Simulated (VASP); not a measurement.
Write the native input for VASP 6.6.1 that does the following.

- Task: single point
- Functional: PBE
- Potentials or basis: VASP PAW PBE potentials, release 64 (Fe)
- Cutoff: 520 eV
- k mesh: 16 × 16 × 16
- Occupations: fermi-dirac, width 0.1 eV
- Spin: no spin polarisation
- Dipole correction: no
- Further INCAR settings: ALGO = Normal; EDIFF = 1e-06; NBANDS = 10

The structure of Fe lies in POSCAR:

```
Fe
1.0
   -1.3807996972      1.3807996972      1.3807996972
    1.3807996972     -1.3807996972      1.3807996972
    1.3807996972      1.3807996972     -1.3807996972
Fe
1
Direct
    0.0000000000      0.0000000000      0.0000000000
```

These files were run (other wordings do the same):

INCAR

```
SYSTEM = Fe
PREC     = Accurate       ! precision mode
ENCUT    = 520            ! plane-wave cutoff, eV
EDIFF    = 1E-6           ! SCF threshold, eV
ISMEAR   = -1             ! smearing method
SIGMA    = 0.1            ! smearing width, eV
LREAL    = .FALSE.        ! projectors in reciprocal space
LASPH    = .TRUE.         ! aspherical terms in the spheres
NELM     = 60             ! most SCF steps
ALGO     = Normal         ! electronic algorithm
ISIF     = 2              ! what is computed and relaxed
LWAVE    = .FALSE.        ! write WAVECAR
LCHARG   = .TRUE.         ! write CHGCAR
GGA      = PE             ! functional
LELF     = .TRUE.         ! ELF
LVHAR    = .TRUE.       
NBANDS   = 10             ! bands
```

KPOINTS

```
regular mesh
0
G
  16 16 16
  0 0 0
```

Potentials or basis: VASP PAW PBE potentials, release 64 (Fe).

Run with:

```bash
$ cat potpaw_PBE.64/Fe/POTCAR > POTCAR
$ mpirun -np 1 vasp_std > vasp.out
```

It gave:

* Pressure: -0.4 GPa
* Band gap on the k mesh: zero (band 4 reaches 7.73 eV, above the bottom of band 5 at 5.70 eV)

Caveat: the run has no spin polarisation.

Run time: 8 s on 1 thread of Intel(R) Xeon(R) Platinum 8488C (Sapphire Rapids) (shared host), peak memory 0.13 GiB.
